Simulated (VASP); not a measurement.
**CuO: single point with PBEsol**

CuO:

```xyz
4
Lattice="2.3447 -1.7134 0.0000 2.3447 1.7134 0.0000 -0.8606 0.0000 5.0594" Properties=species:S:1:pos:R:3 pbc="T T T"
Cu    1.1723    0.8457    0.0000
Cu    0.7421   -0.8457    2.5297
O     2.0724   -0.2841    1.2836
O     1.6421    0.2841    3.8133
```

```
Program             : VASP 6.6.1
Task                : single point
Functional          : PBEsol
Potentials or basis : VASP PAW PBE potentials, release 64 (Cu, O)
Cutoff              : 520 eV
k mesh              : 16 × 16 × 8
Occupations         : fermi-dirac, width 0.01 eV
Spin                : no spin polarisation
```

The pressure is -2.1 GPa and the largest force is 0.755 eV/Å. The band gap on the k mesh is zero (bands 17 and 18 overlap by 0.73 eV).

Forces on the atoms (eV/Å):
```
Cu  -0.614  0.336  0.236
Cu  -0.614 -0.336  0.236
O    0.614  0.370 -0.236
O    0.614 -0.370 -0.236
```

Stress tensor (GPa, compression positive):
```
-2.42  0.00 -1.14
 0.00 -0.14  0.00
-1.14  0.00 -3.62
```

Levels at points of the mesh, in eV from the Fermi level:
| k point | band 15 | band 16 | band 17 | band 18 | band 19 | band 20 |
| --- | --- | --- | --- | --- | --- | --- |
| (0.00, 0.00, 0.00) | -2.12 | -1.63 | 0.22 | 0.92 | 1.65 | 5.92 |
| (0.50, 0.00, 0.00) | -1.47 | -1.38 | -0.04 | 0.29 | 4.80 | 6.21 |
| (0.50, 0.50, 0.00) | -1.68 | -1.20 | -0.63 | 1.07 | 3.27 | 6.96 |
| (0.00, 0.00, 0.50) | -1.45 | -1.45 | 0.24 | 0.24 | 3.87 | 3.87 |
| (0.50, 0.00, 0.50) | -1.72 | -1.58 | -0.09 | 0.74 | 5.05 | 6.47 |
| (0.50, 0.50, 0.50) | -1.28 | -1.28 | -0.43 | -0.43 | 5.13 | 5.13 |

Wall time 3.2 min on 1 thread of Intel(R) Xeon(R) 6975P-C (Granite Rapids), with other jobs on the host, peak memory 0.54 GiB.

Caveat: the PAW data sets were made with another functional, which shifts forces and pressure a little; semilocal functionals often make such compounds metallic where correlation or magnetic order opens a gap, which also shifts bond lengths. With open d or f shells a metallic result of PBEsol can be an artefact of self-interaction; +U or a hybrid may open a gap.
